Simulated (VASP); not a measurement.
Here is a VASP 6.6.1 calculation.

The input INCAR:

```
SYSTEM = BRh12
  ALGO = Normal
  EDIFF = 1E-7
  ENCUT = 520
  ISIF = 2
  ISMEAR = 0
  LASPH = .TRUE.
  LCHARG = .TRUE.
  LELF = .TRUE.
  LREAL = .FALSE.
  LVHAR = .TRUE.
  LWAVE = .FALSE.
  NBANDS = 104
  NELM = 100
  PREC = Accurate
  SIGMA = 0.15
```

File KPOINTS:

```
k-points
0
G
  4 4 1
  0 0 0
```

POSCAR

```
BRh12
1.0
    5.3740120000      0.0000000000      0.0000000000
    2.6870060000      4.6540310000      0.0000000000
    0.0000000000      0.0000000000     17.3878620000
Rh B
12 1
Direct
    0.1666667000      0.1666667000      0.0575114000
    0.6666667000      0.1666667000      0.0575114000
    0.1666667000      0.6666667000      0.0575114000
    0.6666667000      0.6666667000      0.0575114000
   -0.1666547118      0.3333374405      0.1780104675
    0.3338499618      0.3323275851      0.1782109628
   -0.1676650131      0.8338414624      0.1782109802
    0.3338500122      0.8338405452      0.1782111791
    0.0072317968     -0.0144358351      0.3013586176
    0.5000112305      0.0000011697      0.2981890643
    0.0072392236      0.5072264733      0.3013575226
    0.4855844837      0.5072155968      0.3013589705
    0.8333621527      0.3333379029      0.3642472282
```

Potentials or basis: VASP PAW LDA potentials, release 64 (Rh_pv, B).

The run is started by

```bash
$ cat potpaw_LDA.64/Rh_pv/POTCAR potpaw_LDA.64/B/POTCAR > POTCAR
$ mpirun -np 1 vasp_std > vasp.out
```

Q: Estimate the band gap on the k mesh.

A: Zero (an odd number of electrons rules out a gap without spin polarisation).

Q: What does it give for the largest force?

A: 0.165 eV/Å.

Forces on the atoms (eV/Å):
```
Rh  -0.133  0.077 -0.059
Rh   0.134  0.077 -0.059
Rh   0.000  0.000  0.004
Rh   0.000 -0.154 -0.059
Rh   0.000  0.000  0.013
Rh   0.000  0.003  0.005
Rh   0.003 -0.002  0.005
Rh  -0.003 -0.002  0.005
Rh   0.000 -0.043 -0.001
Rh   0.000  0.000  0.047
Rh   0.037  0.021  0.000
Rh  -0.037  0.022 -0.001
B    0.000  0.000  0.102
```

Caveat: there is no dipole correction, which matters where the two faces differ.

Run time: the LDA single point behind this (13 atoms in its input) needed 12 min of wall time on one MPI rank of AMD EPYC 9R45 (Zen 5). The host was shared with other jobs.
